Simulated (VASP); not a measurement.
A run of VASP 6.6.1:

The input INCAR:

```
SYSTEM = PtSe2
PREC = Accurate
ENCUT = 520
EDIFF = 1E-6
ISMEAR = -1
SIGMA = 0.02
LREAL = .False.
LASPH = .True.
NELM = 80
ALGO = Normal
ISIF = 2
LWAVE = .False.
LCHARG = .True.
GGA = PE
LELF = .True.
LVHAR = .True.
NBANDS = 18
```

KPOINTS

```
Automatic mesh
0
Gamma
  12 12 6
  0 0 0
```

Contents of POSCAR:

```
PtSe2
1.0
    3.7286604218      0.0000000000      0.0000000000
   -1.8643302109      3.2291146474      0.0000000000
    0.0000000000      0.0000000000      5.2770285205
Pt Se
1 2
Direct
    0.0000000000      0.0000000000      0.0000000000
    0.3333333333      0.6666666667      0.2462224555
    0.6666666667      0.3333333333      0.7537775445
```

Potentials or basis: VASP PAW PBE potentials, release 64 (Pt, Se).

Run with:

```bash
$ cat potpaw_PBE.64/Pt/POTCAR potpaw_PBE.64/Se/POTCAR > POTCAR
$ mpirun -np 1 vasp_std > vasp.out
```

Hardware: 1 thread of AMD EPYC 9R45 96-Core Processor (Zen 5), on a shared host.

**Question.** How long does it take, and how much memory?

**Answer.** Wall time 54 s on 1 thread of AMD EPYC 9R45 96-Core Processor (Zen 5) (shared host), peak memory 0.23 GiB. Counts: scf iterations 13, k points 100.
